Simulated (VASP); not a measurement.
Here is a VASP 6.6.1 calculation.

Contents of POSCAR:

```
Mg32O33
1.0
    8.4288080000      0.0000000000      0.0000000000
    0.0000000000      8.4288080000      0.0000000000
    0.0000000000      0.0000000000      8.4288080000
O Mg
33 32
Direct
    0.2499550000      0.9993990000      0.0004920000
    0.2499660000      0.9993960000      0.5004920000
    0.2499590000      0.4993940000      0.0005030000
    0.1857220000      0.4351650000      0.5655290000
    0.7499490000      0.9993840000      0.0004880000
    0.7499470000      0.9993820000      0.5004890000
    0.7499660000      0.4993880000      0.0004940000
    0.7499590000      0.4994010000      0.5004930000
    0.9993050000      0.2487380000      0.0024180000
    0.9852650000      0.2346970000      0.4967300000
    0.9987090000      0.7506410000      0.0005040000
    0.9993190000      0.7500260000      0.5004940000
    0.5012090000      0.2481440000      0.0005000000
    0.5005920000      0.2487560000      0.5004930000
    0.5005990000      0.7500340000      0.9985570000
    0.5146210000      0.7640570000      0.5042690000
    0.9986930000      0.9993780000      0.2492530000
    0.9992880000      0.9974010000      0.7511170000
    0.9992290000      0.4993560000      0.2497290000
    0.9851490000      0.5029240000      0.7652330000
    0.5006140000      0.0013840000      0.2498900000
    0.5012120000      0.9993930000      0.7517110000
    0.5147610000      0.4958520000      0.2357690000
    0.5006820000      0.4994030000      0.7512650000
    0.2499220000      0.2486590000      0.2497280000
    0.2534840000      0.2345950000      0.7652270000
    0.2464150000      0.7641900000      0.2357720000
    0.2499670000      0.7501180000      0.7512680000
    0.7499470000      0.2481260000      0.2492510000
    0.7479690000      0.2487250000      0.7511180000
    0.7519490000      0.7500480000      0.2498910000
    0.7499530000      0.7506480000      0.7517120000
    0.3142130000      0.5636430000      0.4354490000
    0.9993910000      0.0000100000      0.9998310000
    0.9959250000      0.9979850000      0.5006590000
    0.9958020000      0.4991880000      0.0018780000
    0.9869400000      0.5004600000      0.4993290000
    0.5005260000      0.9987680000      0.0011560000
    0.5039690000      0.0007730000      0.5003120000
    0.5041060000      0.4995880000      0.9991400000
    0.5129730000      0.4983090000      0.5016740000
    0.2497570000      0.2452350000      0.0018780000
    0.2510290000      0.2363820000      0.4993360000
    0.2501540000      0.7535390000      0.9991390000
    0.2488670000      0.7624020000      0.5016790000
    0.7505790000      0.2488260000      0.9998310000
    0.7485500000      0.2453590000      0.5006610000
    0.7493300000      0.7499600000      0.0011560000
    0.7513370000      0.7534060000      0.5003160000
    0.2501560000      0.0008370000      0.2465180000
    0.2497430000      0.9979400000      0.7544730000
    0.2485550000      0.4979880000      0.2369390000
    0.2513470000      0.5007790000      0.7640770000
    0.7493030000      0.9987350000      0.2499510000
    0.7506170000      0.0000520000      0.7510090000
    0.7514060000      0.4995890000      0.2465150000
    0.7485030000      0.4991780000      0.7544760000
    0.9979240000      0.2473550000      0.2529410000
    0.0051600000      0.2546050000      0.7453380000
    0.0024740000      0.7513530000      0.2485830000
    0.9979770000      0.7468510000      0.7524160000
    0.5019210000      0.2519100000      0.2485800000
    0.4974190000      0.2474130000      0.7524140000
    0.4947420000      0.7441760000      0.2556920000
    0.5019780000      0.7514170000      0.7480600000
```

File INCAR.step1:

```
SYSTEM = Mg32O33
PREC     = Accurate       ! precision mode
ENCUT    = 520            ! plane-wave cutoff, eV
ISMEAR   = -1             ! smearing method
SIGMA    = 0.05           ! smearing width, eV
LREAL    = Auto         
LASPH    = .TRUE.         ! aspherical terms in the spheres
NELM     = 150            ! most SCF steps
ISPIN    = 2              ! spin polarisation
MAGMOM   = 0 0 0 0.125 0 0 0 0 0 0 0 0 0 0 0 0 0 0 0 0 0 0 0 0 0 0 0 0 0 0 0 0 0.125 0 0 0 0.125 0 0 0 0.125 0 0.125 0 0.125 0 0 0 0 0 0 0.125 0.125 0 0 0 0 0 0 0 0 0 0 0 0 ! initial moments
NBANDS   = 173            ! bands
NELECT   = 263.0        
ISYM     = 0            
GGA      = PE             ! functional
ALGO     = Normal         ! electronic algorithm
EDIFF    = 1E-4           ! SCF threshold, eV
LWAVE    = .TRUE.         ! write WAVECAR
LCHARG   = .FALSE.        ! write CHGCAR
NCORE    = 4
```

File INCAR.step2:

```
SYSTEM = Mg32O33
PREC     = Accurate       ! precision mode
ENCUT    = 520            ! plane-wave cutoff, eV
EDIFF    = 1E-7           ! SCF threshold, eV
ISMEAR   = -1             ! smearing method
SIGMA    = 0.05           ! smearing width, eV
LREAL    = Auto         
LASPH    = .TRUE.         ! aspherical terms in the spheres
NELM     = 150            ! most SCF steps
ALGO     = Normal         ! electronic algorithm
ISIF     = 2              ! what is computed and relaxed
LWAVE    = .FALSE.        ! write WAVECAR
LCHARG   = .FALSE.        ! write CHGCAR
ISPIN    = 2              ! spin polarisation
MAGMOM   = 0 0 0 0.125 0 0 0 0 0 0 0 0 0 0 0 0 0 0 0 0 0 0 0 0 0 0 0 0 0 0 0 0 0.125 0 0 0 0.125 0 0 0 0.125 0 0.125 0 0.125 0 0 0 0 0 0 0.125 0.125 0 0 0 0 0 0 0 0 0 0 0 0 ! initial moments
LORBIT   = 11             ! projections on sites
METAGGA  = R2SCAN         ! meta-GGA
LMIXTAU  = .TRUE.       
NBANDS   = 173            ! bands
NELECT   = 263.0        
ISYM     = 0            
ISTART   = 1            
NCORE    = 4
```

KPOINTS

```
Automatic mesh
0
Gamma
  1 1 1
  0.25 0.25 0.25
```

Potentials or basis: VASP PAW PBE potentials, release 64 (O, Mg).

Command:

```bash
$ cat potpaw_PBE.64/O/POTCAR potpaw_PBE.64/Mg/POTCAR > POTCAR
$ cp INCAR.step1 INCAR
$ mpirun -np 4 vasp_std > vasp.out
$ cp INCAR.step2 INCAR
$ mpirun -np 4 vasp_std > vasp.out
```

Question: Predict the largest force.

Answer: 0.061 eV/Å.

Question: What does it give for the site moments?

Answer: O +0.00, -0.00, +0.41, +0.01 (each value once); Mg +0.00, -0.00 (each value once) μB.

Question: Estimate the net moment.

Answer: 1.00 μB per cell.

Forces in eV/Å, atoms in the order of the input:
```
O    0.000 -0.005  0.004
O   -0.002 -0.003  0.007
O   -0.001 -0.008  0.002
O   -0.009 -0.008 -0.022
O    0.001 -0.003  0.003
O    0.001 -0.004  0.003
O   -0.001 -0.005  0.004
O    0.000 -0.009  0.006
O   -0.003 -0.002  0.020
O   -0.021 -0.021  0.014
O   -0.006  0.004  0.001
O   -0.016  0.012  0.006
O    0.004 -0.005  0.000
O    0.013 -0.013  0.005
O    0.007  0.005 -0.018
O    0.024  0.023 -0.014
O   -0.007 -0.001 -0.006
O   -0.001 -0.015 -0.002
O   -0.009 -0.009 -0.007
O   -0.033  0.005  0.034
O    0.005  0.012 -0.004
O    0.005  0.001  0.009
O    0.035 -0.004 -0.036
O    0.007 -0.003  0.007
O   -0.002 -0.007 -0.005
O    0.005 -0.034  0.035
O   -0.004  0.036 -0.036
O    0.003  0.008  0.007
O    0.001 -0.007 -0.007
O   -0.012 -0.002 -0.001
O    0.015  0.002 -0.001
O    0.001  0.007  0.011
O    0.007  0.006  0.023
Mg   0.002 -0.001  0.002
Mg  -0.015  0.028 -0.006
Mg  -0.018  0.008 -0.035
Mg   0.028 -0.019  0.027
Mg  -0.003  0.002 -0.004
Mg   0.015 -0.015  0.000
Mg   0.017  0.001  0.023
Mg  -0.030  0.025 -0.031
Mg   0.004 -0.017 -0.034
Mg  -0.022  0.032  0.026
Mg  -0.004  0.015  0.024
Mg   0.022 -0.026 -0.031
Mg  -0.002  0.003  0.002
Mg   0.022 -0.015 -0.006
Mg   0.002  0.001 -0.003
Mg  -0.021  0.013 -0.001
Mg  -0.003 -0.026 -0.016
Mg   0.004  0.036  0.020
Mg   0.033  0.035  0.033
Mg  -0.032 -0.030 -0.041
Mg   0.003  0.003 -0.002
Mg  -0.003 -0.003  0.000
Mg  -0.031  0.001 -0.017
Mg   0.030  0.008  0.019
Mg  -0.008 -0.010  0.016
Mg  -0.003 -0.005  0.006
Mg   0.021  0.009 -0.009
Mg  -0.008 -0.022  0.010
Mg   0.007  0.018 -0.008
Mg  -0.022 -0.010  0.010
Mg   0.001 -0.001 -0.003
Mg   0.007  0.007 -0.012
```

Caveat: the cell carries a net charge on a neutralising background, which shifts energy and pressure; the PAW data sets were made with another functional, which shifts forces and pressure a little.

Time and hardware: the r2SCAN single point behind this (65 atoms in its input) took 37 min of wall time on 4 MPI ranks of virtual AMD Turin. The host was shared with other jobs.
